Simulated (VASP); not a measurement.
# MgO (Pmm2) in VASP: further runs

Runs on MgO. Level: PBE. Tasks: single point.

All numbers are computed with VASP 6.6.1; they aren't measurements. Logs are shortened: lines on timing, memory, paths and dates and some standing lists are left out, and cuts for length are marked.

## (1) The cell of the first run

It takes space group Pmm2 (No. 25, orthorhombic). Conventional cell: a = 5.634 Å, b = 5.634 Å, c = 5.634 Å, α = 90.00°, β = 90.00°, γ = 90.00°. Mg (site symmetry m) has 4 O at 1.97 to 2.01 Å within 2.6 Å. Mg (site symmetry m) has 4 O at 1.91 to 2.08 Å within 2.5 Å. Within 2.4 Å of Mg (site symmetry mm2) lie 4 O at 1.81 to 2.10 Å. Within 2.5 Å of Mg (site symmetry mm2) lie 4 O at 1.89 to 2.19 Å. O (site symmetry m) has 4 Mg at 1.81 to 2.19 Å within 2.4 Å. O (site symmetry m) has 4 Mg at 1.89 to 2.10 Å within 2.5 Å. O (site symmetry mm2) has 4 Mg at 1.91 to 1.97 Å within 2.5 Å. O (site symmetry mm2) has 4 Mg at 2.01 to 2.08 Å within 2.7 Å.

## (2) Single point, PBE (atoms displaced along several vibrational modes)

Contents of INCAR:

```
SYSTEM = MgO
PREC = Accurate
ENCUT = 520
EDIFF = 1E-6
ISMEAR = 0
SIGMA = 0.05
LREAL = .FALSE.
LASPH = .TRUE.
NELM = 100
ALGO = Normal
ISIF = 2
LWAVE = .FALSE.
LCHARG = .FALSE.
GGA = PE
NBANDS = 36
```

Contents of KPOINTS:

```
Automatic mesh
0
G
  4 4 4
  0 0 0
```

Contents of POSCAR:

```
MgO
1.0
    5.6335409551      0.0000000000      0.0000000000
    0.0000000000      5.6335409551      0.0000000000
    0.0000000000      0.0000000000      5.6335409551
Mg O
6 6
Direct
    0.2500000000     -0.0125155785      0.5000000000
    0.0000000000      0.5141106591      0.2500000000
    0.5000000000      0.7299770693      0.0000000000
    0.7500000000     -0.0125155785      0.5000000000
    0.0000000000      0.5141106591      0.7500000000
    0.5000000000      0.2299770693      0.0000000000
    0.2500000000      0.5279617025      0.0000000000
    0.5000000000      0.0070921446      0.2500000000
    0.0000000000      0.7429409585      0.5000000000
    0.7500000000      0.5279617025      0.0000000000
    0.5000000000      0.0070921446      0.7500000000
    0.0000000000      0.2429409585      0.5000000000
```

Potentials or basis: VASP PAW PBE potentials, release 64 (Mg, O).

On the command line:

```sh
$ cat potpaw_PBE.64/Mg/POTCAR potpaw_PBE.64/O/POTCAR > POTCAR
$ mpirun -np 1 vasp_std > vasp.out
```

OUTCAR:

```text
SYSTEM = MgO
   PREC = Accurate
   ENCUT = 520
   EDIFF = 1E-6
   ISMEAR = 0
   LREAL = .FALSE.
   LASPH = .TRUE.
   NELM = 100
   ISIF = 2
   GGA = PE

 ion  position               nearest neighbor table
   1  0.250  0.987  0.500-   9 1.97   8 1.99  11 1.99  12 2.01   4 2.82   4 2.82   5 3.33   2 3.33
                             6 3.43   6 3.43   3 3.47   3 3.47   2 3.57   5 3.57
   2  0.000  0.514  0.250-   9 1.91   7 1.99  10 1.99  12 2.08   5 2.82   5 2.82   1 3.33   4 3.33
                             3 3.38   3 3.38   6 3.53   6 3.53   1 3.57   4 3.57
   3  0.500  0.730  0.000-   7 1.81  10 1.81   8 2.10  11 2.10   6 2.82   6 2.82   2 3.38   5 3.38
                             2 3.38   5 3.38   4 3.47   1 3.47   4 3.47   1 3.47
   4  0.750  0.987  0.500-   9 1.97   8 1.99  11 1.99  12 2.01   1 2.82   1 2.82   5 3.33   2 3.33
                             6 3.43   6 3.43   3 3.47   3 3.47   2 3.57   5 3.57
   5  0.000  0.514  0.750-   9 1.91   7 1.99  10 1.99  12 2.08   2 2.82   2 2.82   4 3.33   1 3.33
                             3 3.38   3 3.38   6 3.53   6 3.53   1 3.57   4 3.57
   6  0.500  0.230  0.000-   8 1.89  11 1.89  10 2.19   7 2.19   3 2.82   3 2.82   4 3.43   1 3.43
                             4 3.43   1 3.43   5 3.53   2 3.53   2 3.53   5 3.53
   7  0.250  0.528  0.000-   3 1.81   2 1.99   5 1.99   6 2.19
   8  0.500  0.007  0.250-   6 1.89   4 1.99   1 1.99   3 2.10
   9  0.000  0.743  0.500-   2 1.91   5 1.91   4 1.97   1 1.97
  10  0.750  0.528  0.000-   3 1.81   2 1.99   5 1.99   6 2.19
  11  0.500  0.007  0.750-   6 1.89   4 1.99   1 1.99   3 2.10
  12  0.000  0.243  0.500-   1 2.01   4 2.01   2 2.08   5 2.08

  LATTYP: Found a simple cubic cell.
 ALAT       =     5.6335409551

  Lattice vectors:

 A1 = (   5.6335409551,   0.0000000000,   0.0000000000)
 A2 = (   0.0000000000,   5.6335409551,   0.0000000000)
 A3 = (   0.0000000000,   0.0000000000,   5.6335409551)

Analysis of symmetry for initial positions (statically):
=====================================================================
 Subroutine PRICEL returns:
 Original cell was already a primitive cell.

 Routine SETGRP: Setting up the symmetry group for a
 simple cubic supercell.

 Subroutine GETGRP returns: Found  4 space group operations
 (whereof  4 operations were pure point group operations)
 out of a pool of 48 trial point group operations.

The static configuration has the point symmetry C_2v.

Analysis of symmetry for dynamics (positions and initial velocities):
=====================================================================
 Subroutine PRICEL returns:
 Original cell was already a primitive cell.

 Routine SETGRP: Setting up the symmetry group for a
 simple cubic supercell.

 Subroutine GETGRP returns: Found  4 space group operations
 (whereof  4 operations were pure point group operations)
 out of a pool of 48 trial point group operations.

The dynamic configuration has the point symmetry C_2v.

 Subroutine INISYM returns: Found  4 space group operations
 (whereof  4 operations are pure point group operations),
 and found     1 'primitive' translations

----------------------------------------------------------------------------------------

                                     Primitive cell

  volume of cell :     178.7905

  direct lattice vectors                    reciprocal lattice vectors
     5.633540955  0.000000000  0.000000000     0.177508251  0.000000000  0.000000000
     0.000000000  5.633540955  0.000000000     0.000000000  0.177508251  0.000000000
     0.000000000  0.000000000  5.633540955     0.000000000  0.000000000  0.177508251

  length of vectors
     5.633540955  5.633540955  5.633540955     0.177508251  0.177508251  0.177508251

  position of ions in fractional coordinates (direct lattice)
     0.250000000  0.987484421  0.500000000
     0.000000000  0.514110659  0.250000000
     0.500000000  0.729977069  0.000000000
     0.750000000  0.987484421  0.500000000
     0.000000000  0.514110659  0.750000000
     0.500000000  0.229977069  0.000000000
     0.250000000  0.527961703  0.000000000
     0.500000000  0.007092145  0.250000000
     0.000000000  0.742940959  0.500000000
     0.750000000  0.527961703  0.000000000
     0.500000000  0.007092145  0.750000000
     0.000000000  0.242940959  0.500000000

  ion indices of the primitive-cell ions
   primitive index   ion index
                 1           1
                 2           2
                 3           3
                 4           4
                 5           5
                 6           6
                 7           7
                 8           8
                 9           9
                10          10
                11          11
                12          12

----------------------------------------------------------------------------------------

 KPOINTS: Automatic mesh

Automatic generation of k-mesh.
 Grid dimensions read from file:
 generate k-points for:    4    4    4

 Generating k-lattice:

  Cartesian coordinates                     Fractional coordinates (reciprocal lattice)
     0.044377063  0.000000000  0.000000000     0.250000000  0.000000000  0.000000000
     0.000000000  0.044377063  0.000000000     0.000000000  0.250000000  0.000000000
     0.000000000  0.000000000  0.044377063     0.000000000  0.000000000  0.250000000

  Length of vectors
     0.044377063  0.044377063  0.044377063

  Shift w.r.t. Gamma in fractional coordinates (k-lattice)
     0.000000000  0.000000000  0.000000000

 Subroutine IBZKPT returns following result:
 ===========================================

 Found     27 irreducible k-points:

 Following reciprocal coordinates:
            Coordinates               Weight
  0.000000  0.000000  0.000000      1.000000
  0.250000  0.000000  0.000000      2.000000
  0.000000  0.250000  0.000000      2.000000
  0.000000  0.000000  0.250000      2.000000
  0.500000  0.000000  0.000000      1.000000
  0.000000  0.500000  0.000000      1.000000
[... 16 lines left out ...]
  0.250000  0.250000  0.500000      4.000000
  0.500000  0.500000  0.250000      2.000000
 [... further k-points ...]
   k-points           NKPTS =     27   k-points in BZ     NKDIM =     27   number of bands    NBANDS=     36
   number of dos      NEDOS =    301   number of ions     NIONS =     12
   total plane-waves  NPLWV =  74088
   dimension x,y,z NGX =    42 NGY =   42 NGZ =   42
   dimension x,y,z NGXF=    84 NGYF=   84 NGZF=   84
   ions per type =               6   6
   NGX,Y,Z   is equivalent  to a cutoff of  12.39, 12.39, 12.39 a.u.
   NGXF,Y,Z  is equivalent  to a cutoff of  24.79, 24.79, 24.79 a.u.
 SYSTEM =  MgO
   PREC   = accura    normal or accurate (medium, high low for compatibility)
   ISTART =      0    job   : 0-new  1-cont  2-samecut
   ICHARG =      2    charge: 1-file 2-atom 10-const
   ISPIN  =      1    spin polarized calculation?
   LNONCOLLINEAR =      F non collinear calculations
   LSORBIT =      F    spin-orbit coupling
   LASPH  =      T    aspherical Exc in radial PAW
   ENCUT  =  520.0 eV  38.22 Ry    6.18 a.u.  10.47 10.47 10.47*2*pi/ulx,y,z
   NELM   =    100;   NELMIN=  2; NELMDL= -5     # of ELM steps
   EDIFF  = 0.1E-05   stopping-criterion for ELM
   LREAL  =      F    real-space projection
   EDIFFG = 0.1E-04   stopping-criterion for IOM
   NSW    =      0    number of steps for IOM
   IBRION =     -1    ionic relax: 0-MD 1-quasi-New 2-CG
   NFREE  =      0    steps in history (QN), initial steepest desc. (CG)
   ISIF   =      2    stress and relaxation
   ISYM   =      2    0-nonsym 1-usesym 2-fastsym
   POTIM  = 0.5000    time-step for ionic-motion
   TEBEG  =    0.0;   TEEND  =   0.0 temperature during run
   PSTRESS=    0.0 pullay stress
   NELECT =      48.0000    total number of electrons
   NUPDOWN=      -1.0000    fix difference up-down
   EMIN   =  10.00;   EMAX   =-10.00  energy-range for DOS
   EFERMI =   0.00;   METHOD = LEGACY
   ISMEAR =     0;   SIGMA  =   0.05  broadening in eV -4-tet -1-fermi 0-gaus
   EFERMI_NEDOS =   21; number of points for ismear=-14 and -15
   IALGO  =     38    algorithm
   IMIX   =      4    mixing-type and parameters
     AMIX     =   0.40;   BMIX     =  1.00
     AMIX_MAG =   1.60;   BMIX_MAG =  1.00
  volume/ion in A,a.u.               =      14.90       100.54
  Fermi-wavevector in a.u.,A,eV,Ry     =   1.056105  1.995749 15.175365  1.115358
  Thomas-Fermi vector in A             =   2.191328
   LORBIT       =      0    0 simple, 1 ext, 2 COOP (PROOUT), +10 PAW based schemes
   GGA     = PE    functional components
   LHFCALC =     F    Hartree Fock is set to
   AEXX    =    0.0000 exact exchange contribution
   IVDW    =     0    specifies the selected vdW correction
   LEPSILON=     F    determine dielectric tensor
   LRPA    =     F    only Hartree local field effects (RPA)
 non-spin polarized calculation
 Gauss-broadening in eV      SIGMA  =   0.05
  energy-cutoff  :      520.00
  volume of cell :      178.79
 maximum number of plane-waves:      4842
 NGX is ok and might be reduce to    42

 number of electron      47.9999972 magnetization

 Free energy of the ion-electron system (eV)
  ---------------------------------------------------
  ext. energy  EPLUGINS =         0.00000000
  ---------------------------------------------------
  free energy    TOTEN  =       -69.06898192 eV

  energy without entropy =      -69.06898192  energy(sigma->0) =      -69.06898192

 E-fermi :   0.1316     XC(G=0):  -8.3931

 val. band max:       -0.1169429987   @ k =   0.5000   0.5000   0.0000
 cond. band min:       2.7053908587   @ k =   0.0000   0.0000   0.0000
 fundamental gap:      2.8223338575
 Fermi energy:         0.1315780413

 k-point     1 :       0.0000    0.0000    0.0000
  band No.  band energies     occupation
      1     -16.3128      2.00000
      2     -15.9472      2.00000
      3     -15.7978      2.00000
      4     -15.4066      2.00000
      5     -15.3522      2.00000
      6     -15.1414      2.00000
[... 28 lines left out ...]
     35      10.1204      0.00000
     36      10.1407      0.00000

 k-point     2 :       0.2500    0.0000    0.0000
  band No.  band energies     occupation
      1     -16.2681      2.00000
      2     -15.9562      2.00000
      3     -15.7695      2.00000
      4     -15.4831      2.00000
      5     -15.3520      2.00000
      6     -15.1433      2.00000
[... 28 lines left out ...]
     35      10.0446      0.00000
     36      10.3519      0.00000

 k-point     3 :       0.0000    0.2500    0.0000
  band No.  band energies     occupation
      1     -16.2646      2.00000
      2     -15.9321      2.00000
      3     -15.8368      2.00000
      4     -15.4064      2.00000
      5     -15.3520      2.00000
      6     -15.1808      2.00000
[... 28 lines left out ...]
     35      10.1569      0.00000
     36      10.4746      0.00000
[... 742 lines left out ...]
 k-point    23 :       0.2500    0.2500    0.5000
  band No.  band energies     occupation
      1     -16.1528      2.00000
      2     -15.9228      2.00000
      3     -15.6440      2.00000
      4     -15.6246      2.00000
      5     -15.4828      2.00000
      6     -15.1886      2.00000
[... 28 lines left out ...]
     35      10.7982      0.00000
     36      10.9654      0.00000

 k-point    24 :       0.5000    0.5000    0.2500
  band No.  band energies     occupation
      1     -16.1187      2.00000
      2     -15.8448      2.00000
      3     -15.6934      2.00000
      4     -15.6902      2.00000
      5     -15.4407      2.00000
      6     -15.2419      2.00000
[... 28 lines left out ...]
     35      10.7528      0.00000
     36      10.8320      0.00000

 [... further k-points ...]

------------------------ aborting loop because EDIFF is reached ----------------------------------------

  FORCE on cell =-STRESS in cart. coord.  units (eV):
  Direction    XX          YY          ZZ          XY          YZ          ZX
  --------------------------------------------------------------------------------------
  -------------------------------------------------------------------------------------
  Total        2.6718358      1.6258106      0.9211889      0.0000000      0.0000000      0.0000000
  in kB       23.9428570     14.5692152      8.2549586      0.0000000      0.0000000      0.0000000
  external PRESSURE =      15.5890103 kB  Pullay stress =       0.0000000 kB

 VOLUME and BASIS-vectors are now :
 -----------------------------------------------------------------------------
  energy-cutoff  :      520.00
  volume of cell :      178.79
      direct lattice vectors                 reciprocal lattice vectors
     5.633540955  0.000000000  0.000000000     0.177508251  0.000000000  0.000000000
     0.000000000  5.633540955  0.000000000     0.000000000  0.177508251  0.000000000
     0.000000000  0.000000000  5.633540955     0.000000000  0.000000000  0.177508251

 POSITION                                       TOTAL-FORCE (eV/Angst)
 -----------------------------------------------------------------------------------
      1.40839      5.56303      2.81677         0.054675      0.761085     -0.000000
      0.00000      2.89626      1.40839         0.000000     -0.962866     -0.250418
      2.81677      4.11236      0.00000         0.000000      3.184577     -0.000000
      4.22516      5.56303      2.81677        -0.054675      0.761085     -0.000000
      0.00000      2.89626      4.22516         0.000000     -0.962866      0.250418
      2.81677      1.29559      0.00000         0.000000      1.989141     -0.000000
      1.40839      2.97429      0.00000        -1.088844     -1.961997     -0.000000
      2.81677      0.03995      1.40839         0.000000     -1.004450      0.360723
      0.00000      4.18539      2.81677         0.000000      0.712444     -0.000000
      4.22516      2.97429      0.00000         1.088844     -1.961997     -0.000000
      2.81677      0.03995      4.22516         0.000000     -1.004450     -0.360723
      0.00000      1.36862      2.81677         0.000000      0.450293     -0.000000
 -----------------------------------------------------------------------------------
    total drift:                                0.000000      0.001165      0.000003

  FREE ENERGIE OF THE ION-ELECTRON SYSTEM (eV)
  ---------------------------------------------------
  free  energy   TOTEN  =       -69.0689819227 eV

  energy  without entropy=      -69.0689819227  energy(sigma->0) =      -69.06898192
```

It took 74 s on 1 thread of Intel Xeon 6975P-C (Granite Rapids), shared host; peak memory 0.33 GiB.

Results:

```yaml
Free_energy: -69.0690 eV
Pressure: 1.6 GPa
Largest_force: 3.185 eV/Å
Band_gap_on_the_k_mesh: 2.82 eV
```

Forces in eV/Å, atoms in the order of the input:
```
Mg   0.055  0.761  0.000
Mg   0.000 -0.963 -0.250
Mg   0.000  3.185  0.000
Mg  -0.055  0.761  0.000
Mg   0.000 -0.963  0.250
Mg   0.000  1.989  0.000
O   -1.089 -1.962  0.000
O    0.000 -1.004  0.361
O    0.000  0.712  0.000
O    1.089 -1.962  0.000
O    0.000 -1.004 -0.361
O    0.000  0.450  0.000
```

Stress tensor (GPa, compression positive):
```
2.39 0.00 0.00
0.00 1.46 0.00
0.00 0.00 0.83
```

Levels at points of the mesh, in eV from the valence-band top:
```
           k point  band 20  band 21  band 22  band 23  band 24  band 25  band 26  band 27  band 28  band 29
(0.00, 0.00, 0.00)    -0.54    -0.46    -0.09    -0.01     0.00     2.82     5.97     7.87     7.90     7.92
(0.50, 0.00, 0.00)    -0.74    -0.55    -0.48    -0.01    -0.01     4.70     4.75     7.41     7.54     7.81
(0.00, 0.50, 0.00)    -0.74    -0.59    -0.51    -0.09     0.00     4.68     4.78     7.38     7.70     7.79
(0.00, 0.00, 0.50)    -0.72    -0.57    -0.46    -0.10    -0.01     4.73     4.73     7.52     7.53     7.81
(0.50, 0.50, 0.00)    -0.74    -0.64    -0.58    -0.34     0.00     5.59     5.73     5.87     6.55     8.26
(0.00, 0.50, 0.50)    -0.75    -0.61    -0.58    -0.33    -0.09     5.63     5.80     5.80     6.50     8.21
(0.50, 0.00, 0.50)    -0.85    -0.48    -0.43    -0.42    -0.01     5.60     5.76     5.80     6.56     8.27
(0.50, 0.50, 0.50)    -0.94    -0.84    -0.78    -0.62    -0.58     6.32     6.38     7.16     7.30     7.31
```

Caveat: the cell differs from its parent crystal (atoms displaced along several vibrational modes); forces of over 1 eV/Å act on the atoms, so gaps and moduli don't describe the material at rest.

## (3) Single point, PBE (atoms displaced along several vibrational modes)

Contents of INCAR:

```
PREC = Accurate
ENCUT = 520
EDIFF = 1E-6
ISMEAR = 0
SIGMA = 0.05
LREAL = F
LASPH = T
NELM = 80
ALGO = Normal
ISIF = 2
LWAVE = F
LCHARG = F
GGA = PE
NBANDS = 36
```

Contents of KPOINTS:

```
Automatic mesh
0
Gamma
  4 4 4
```

Contents of POSCAR:

```
MgO
1.0
    5.6335409551      0.0000000000      0.0000000000
    0.0000000000      5.6335409551      0.0000000000
    0.0000000000      0.0000000000      5.6335409551
Mg O
6 6
Direct
    0.2500000000     -0.0075891011      0.5000000000
    0.0000000000      0.5083866414      0.2500000000
    0.5000000000      0.7399885347      0.0000000000
    0.7500000000     -0.0075891011      0.5000000000
    0.0000000000      0.5083866414      0.7500000000
    0.5000000000      0.2399885347      0.0000000000
    0.2500000000      0.5150243291      0.0000000000
    0.5000000000      0.0025025944      0.2500000000
    0.0000000000      0.7464704792      0.5000000000
    0.7500000000      0.5150243291      0.0000000000
    0.5000000000      0.0025025944      0.7500000000
    0.0000000000      0.2464704792      0.5000000000
```

Potentials or basis: VASP PAW PBE potentials, release 64 (Mg, O).

On the command line:

```sh
$ cat potpaw_PBE.64/Mg/POTCAR potpaw_PBE.64/O/POTCAR > POTCAR
$ mpirun -np 1 vasp_std > vasp.out
```

Wall time 75 s (1 thread of Intel Xeon 6975P-C (Granite Rapids), shared host); peak memory 0.32 GiB.

The run converged. Its results:

```
Free energy            : -69.6360 eV
Pressure               : 0.2 GPa
Largest force          : 1.432 eV/Å
Band gap on the k mesh : 2.87 eV
```

Forces in eV/Å, atoms in the order of the input:
```
Mg   0.020  0.465  0.000
Mg   0.000 -0.564 -0.079
Mg   0.000  1.432  0.000
Mg  -0.020  0.465  0.000
Mg   0.000 -0.564  0.079
Mg   0.000  1.068  0.000
O   -0.289 -0.989  0.000
O    0.000 -0.450  0.079
O    0.000  0.328  0.000
O    0.289 -0.989  0.000
O    0.000 -0.450 -0.079
O    0.000  0.249  0.000
```

Stress tensor (GPa, compression positive):
```
 0.41  0.00  0.00
 0.00  0.18  0.00
 0.00  0.00 -0.04
```

Levels at points of the mesh, in eV from the valence-band top:
```csv
k point,band 22,band 23,band 24,band 25,band 26,band 27
"(0.00, 0.00, 0.00)",-0.03,0.00,0.00,2.87,6.05,7.92
"(0.50, 0.00, 0.00)",-0.53,0.00,0.00,4.78,4.79,7.54
"(0.00, 0.50, 0.00)",-0.55,-0.03,0.00,4.75,4.81,7.49
"(0.00, 0.00, 0.50)",-0.52,-0.03,0.00,4.78,4.78,7.58
"(0.50, 0.50, 0.00)",-0.59,-0.39,0.00,5.67,5.81,5.86
"(0.00, 0.50, 0.50)",-0.58,-0.38,-0.03,5.69,5.83,5.83
"(0.50, 0.00, 0.50)",-0.50,-0.46,0.00,5.68,5.82,5.83
"(0.50, 0.50, 0.50)",-0.79,-0.70,-0.69,6.39,6.41,7.29
```

Caveat: the cell differs from its parent crystal (atoms displaced along several vibrational modes); forces of over 1 eV/Å act on the atoms, so gaps and moduli don't describe the material at rest.
